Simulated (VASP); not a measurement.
Write the native input for VASP 6.6.1 that does the following.

| Item | Value |
| --- | --- |
| Task | relaxation of cell and atoms |
| Functional | PBE |
| Potentials or basis | VASP PAW PBE potentials, release 64 (In_d, Ga_d, N) |
| Cutoff | 600 eV |
| k mesh | 6 × 6 × 4 |
| Occupations | gaussian, width 0.1 eV |
| Spin | collinear spin, ferromagnetic start |
| Starting moments | [0.0, 0.0, 1.0] μB |
| Dipole correction | no |
| Further INCAR settings | ALGO = Normal; EDIFF = 1e-06; IBRION = 2; EDIFFG = -0.04; NSW = 90; ISIF = 3 |

The structure of InGaN lies in POSCAR:

```
InGaN
1.0
    4.2112452100      0.0000000000      0.0000000000
   -2.1056226000      3.6470453300      0.0000000000
    0.0000000000      0.0000000000      3.7989559000
In Ga N
1 1 1
Direct
    0.3333333300      0.6666666700      0.5000000000
    0.0000000000      0.0000000000      0.5000000000
    0.6666666700      0.3333333300      0.0000000000
```

The cell was generated, and may not be a known phase.

One way to write it, as run:

INCAR

```
PREC     = Accurate       # precision mode
ENCUT    = 600            # plane-wave cutoff, eV
EDIFF    = 1E-6           # SCF threshold, eV
ISMEAR   = 0              # smearing method
SIGMA    = 0.1            # smearing width, eV
LREAL    = False          # projectors in reciprocal space
LASPH    = True           # aspherical terms in the spheres
NELM     = 150            # most SCF steps
ALGO     = Normal         # electronic algorithm
ISIF     = 3              # what is computed and relaxed
LWAVE    = False          # write WAVECAR
LCHARG   = False          # write CHGCAR
ISPIN    = 2              # spin polarisation
MAGMOM   = 0 0 1          # initial moments
LORBIT   = 11             # projections on sites
GGA      = PE             # functional
IBRION   = 2              # ionic algorithm
NSW      = 90             # ionic steps
EDIFFG   = -0.04          # ionic threshold
```

KPOINTS

```
Automatic mesh
0
Gamma
  6 6 4
```

Potentials or basis: VASP PAW PBE potentials, release 64 (In_d, Ga_d, N).

Run with:

```console
$ cat potpaw_PBE.64/In_d/POTCAR potpaw_PBE.64/Ga_d/POTCAR potpaw_PBE.64/N/POTCAR > POTCAR
$ mpirun -np 1 vasp_std > vasp.out
```

Results of the run:

```json
{
  "Relaxed volume": "18.37 Å³/atom",
  "Relaxed cell": "a = 4.585 Å, b = 4.585 Å, c = 3.027 Å, α = 90.00°, β = 90.00°, γ = 120.00°",
  "Space group after relaxing (to 0.1 Å)": "P-6m2 (No. 187)",
  "Energy gained by relaxing": "241.2 meV/atom",
  "Ionic steps": "7",
  "Pressure after relaxing": "0.3 GPa",
  "Net moment": "1.07 μB per cell",
  "Site moments": "In -0.01; Ga -0.02; N +0.84 μB",
  "Valence electrons inside the program's atomic spheres": "In 11.39; Ga 11.52; N 3.34"
}
```

Caveat: the k points lie up to 0.52 Å⁻¹ apart in the final cell; a cell axis changed by over 15 % at a fixed basis, so the end point is rough.

Run time: 3.4 min on 1 thread of AMD EPYC 9R45 (Zen 5) (shared host), peak memory 0.23 GiB.
